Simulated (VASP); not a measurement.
Set up this calculation in VASP 6.6.1, as the native input.

```
Task                   : single point
Functional             : PBEsol
Potentials or basis    : VASP PAW PBE potentials, release 64 (Mg, S)
Cutoff                 : 600 eV
k mesh                 : 6 × 6 × 6
Occupations            : gaussian, width 0.02 eV
Spin                   : no spin polarisation
Dipole correction      : no
Further INCAR settings : ALGO = Normal; EDIFF = 1e-06; NBANDS = 11
```

The structure of MgS lies in POSCAR:

```
MgS
1.0
    0.0000000000      2.7974445220      2.7974445220
    2.7974445220      0.0000000000      2.7974445220
    2.7974445220      2.7974445220      0.0000000000
Mg S
1 1
Direct
    0.0000000000      0.0000000000      0.0000000000
    0.2500000000      0.2500000000      0.2500000000
```

This cell differs from its parent crystal: strained cell.

The input as run:

INCAR

```
  PREC = Accurate
  ENCUT = 600
  EDIFF = 1E-6
  ISMEAR = 0
  SIGMA = 0.02
  LREAL = F
  LASPH = T
  NELM = 120
  ALGO = Normal
  ISIF = 2
  LWAVE = F
  LCHARG = T
  GGA = PS
  LELF = T
  LVHAR = T
  NBANDS = 11
  GGA_COMPAT = F
```

KPOINTS

```
Automatic mesh
0
Gamma
  6 6 6
```

Potentials or basis: VASP PAW PBE potentials, release 64 (Mg, S).

The run is started by

```console
$ cat potpaw_PBE.64/Mg/POTCAR potpaw_PBE.64/S/POTCAR > POTCAR
$ mpirun -np 1 vasp_std > vasp.out
```

It gave:

```
Pressure               : 1.8 GPa
Band gap on the k mesh : 3.47 eV
```

Caveat: the cell differs from its parent crystal (strained cell); the PAW data sets were made with another functional, which shifts forces and pressure a little.

It took 7.1 s on 1 thread of Intel Xeon 8481C, on a shared host, peak memory 0.17 GiB.
